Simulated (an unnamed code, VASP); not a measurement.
Two plane-wave programs on Zn2SnO

File INCAR:

```
ALGO = Normal
EDIFF = 1E-7
EDIFFG = -0.01
ENCUT = 600
GGA = PE
GGA_COMPAT = False
IBRION = 2
ISIF = 3
ISMEAR = 0
LASPH = True
LCHARG = False
LREAL = False
LWAVE = False
NELM = 120
NELMIN = 4
NSW = 100
PREC = Accurate
SIGMA = 0.1
```

Contents of KPOINTS:

```
k-points
0
Gamma
  8 8 8
```

POSCAR

```
Zn2SnO
1.0
    4.9206497097      0.0000000000      0.0000000000
    0.0000000000      4.9206497097      0.0000000000
    0.0000000000      0.0000000000      5.7227016102
Zn Sn O
4 2 2
Direct
    0.5000000000      0.5000000000      0.0000000000
    0.0000000000      0.0000000000      0.0000000000
    0.0000000000      0.5000000000      0.1309872325
    0.5000000000      0.0000000000      0.8690127675
    0.5000000000      0.5000000000      0.5000000000
    0.0000000000      0.0000000000      0.5000000000
    0.0000000000      0.5000000000      0.4855568388
    0.5000000000      0.0000000000      0.5144431612
```

Input for the unnamed code:

```yaml
crystal:
  lattice:
    - [4.9206497097, 0.0, 0.0]
    - [0.0, 4.9206497097, 0.0]
    - [0.0, 0.0, 5.7227016102]
  atoms:
    - { symbol: Zn, position: [0.5, 0.5, 0.0] }
    - { symbol: Zn, position: [0.0, 0.0, 0.0] }
    - { symbol: Zn, position: [0.0, 0.5, 0.1309872325] }
    - { symbol: Zn, position: [0.5, 0.0, 0.8690127675] }
    - { symbol: Sn, position: [0.5, 0.5, 0.5] }
    - { symbol: Sn, position: [0.0, 0.0, 0.5] }
    - { symbol: O, position: [0.0, 0.5, 0.4855568388] }
    - { symbol: O, position: [0.5, 0.0, 0.5144431612] }
basis:
  ecutwfc: 420
kpoints:
  mp_grid: { grid: [8, 8, 8] }
hamiltonian:
  xc: pbe
scf:
  occupations: { method: gaussian, width: 0.1 }
output:
  forces: true
  stress: true
  eigenvalues: true
  write_density: true
  write_potential: true
  elf: true
  volumetric_format: npy
relax:
  adjacent_minimum: "off"
  f_tol: 0.01
  max_steps: 80
  cell: { stress_tol: 0.05 }
```

Change from the starting cell: species swapped into the HoNiSb2 type (P4/nmm, No. 129).

Alike in both runs: task relaxation of cell and atoms; functional PBE; k mesh 8 × 8 × 8; occupations gaussian, width 0.1 eV; no spin polarisation.

|  | VASP | unnamed code |
| --- | --- | --- |
| version | VASP 6.6.1 | unnamed code |
| potentials or method | VASP PAW PBE potentials, release 64 (Zn, Sn_d, O) | scalar-relativistic, plane waves, PAW |
| plane-wave cutoff (eV) | 600 | 420 |
| valence electrons in the cell | 88 | 88 |

The unnamed code gave:

- gap on the k mesh at the Fermi level, each at its own relaxed structure (eV): none
- relaxed volume (Å³/atom): 17.30
- relaxed length of the cell vector where the two differ most in proportion (Å): 5.740

**Question.** Which values does VASP return?

**Answer.** gap on the k mesh at the Fermi level, each at its own relaxed structure (eV): none; relaxed volume (Å³/atom): 17.32; relaxed length of the cell vector where the two differ most in proportion (Å): 5.749.

A gap of «none» marks a metal or a gap that the smearing closes.

Cost of the runs:

- unnamed code: 8.7 min of wall time on 1 thread of an Intel Xeon at 2.5 GHz (Skylake/Cascade Lake), started by `dft run input.yaml --threads 1 --pin off --max-ram 2560MiB --backend cpu --events-out ev --progress --plain --runs-dir out`.

Each time is that of a single run on a host shared with other jobs, which can slow it. The unnamed code's time covers its whole relaxation, of 5 steps. The unnamed code was a development build.
